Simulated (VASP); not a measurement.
Input of a VASP 6.6.1 run:

File INCAR:

```
SYSTEM = HgP2Se4
PREC = Accurate ; ENCUT = 500
EDIFF = 1E-6 ; ISMEAR = -4
SIGMA = 0.1 ; LREAL = .FALSE.
LASPH = .TRUE. ; NELM = 120
ALGO = Normal ; ISIF = 2
LWAVE = .FALSE. ; LCHARG = .TRUE.
GGA = CA ; LELF = .TRUE.
LVHAR = .TRUE. ; NBANDS = 32
GGA_COMPAT = .FALSE.
```

KPOINTS

```
Automatic mesh
0
G
  4 4 4
  0 0 0
```

The input POSCAR:

```
HgP2Se4
1.0
    0.0000000000      5.7707350000      0.0000000000
    5.7707350000      0.0000000000      0.0000000000
    2.8853670000      2.8853670000     -5.3612770000
Hg P Se
1 2 4
Direct
    0.0000000000      0.0000000000      0.0000000000
    0.5000000000      0.5000000000      0.0000000000
    0.7500000000      0.2500000000      0.5000000000
    0.4049000000      0.4092000000      0.7252000000
    0.5908000000      0.1301000000      0.2748000000
    0.8699000000      0.8656000000      0.7252000000
    0.1344000000      0.5951000000      0.2748000000
```

Potentials or basis: VASP PAW LDA potentials, release 64 (Hg, P, Se).

Command:

```bash
$ cat potpaw_LDA.64/Hg/POTCAR potpaw_LDA.64/P/POTCAR potpaw_LDA.64/Se/POTCAR > POTCAR
$ mpirun -np 1 vasp_std > vasp.out
```

**Question.** What does it give for the largest force?

**Answer.** 0.545 eV/Å.

**Question.** What does it give for the band gap on the k mesh?

**Answer.** Zero (bands 23 and 24 overlap by 0.25 eV).

**Question.** Predict the pressure.

**Answer.** 2.8 GPa.

Forces on the atoms (eV/Å):
```
Hg   0.000  0.000  0.000
P    0.000  0.000  0.000
P    0.000  0.000  0.000
Se   0.170 -0.424  0.297
Se  -0.424 -0.170 -0.297
Se  -0.170  0.424  0.297
Se   0.424  0.170 -0.297
```

Caveat: spin-orbit coupling is left out, which moves the levels of the heavy elements; tetrahedron occupations give inexact forces and stress in metals.

Time and hardware: the LDA single point behind this (7 atoms in its input) needed 70 s (wall time) on one MPI rank of Intel Xeon (Emerald Rapids). The host was shared with other jobs, which can slow a run.
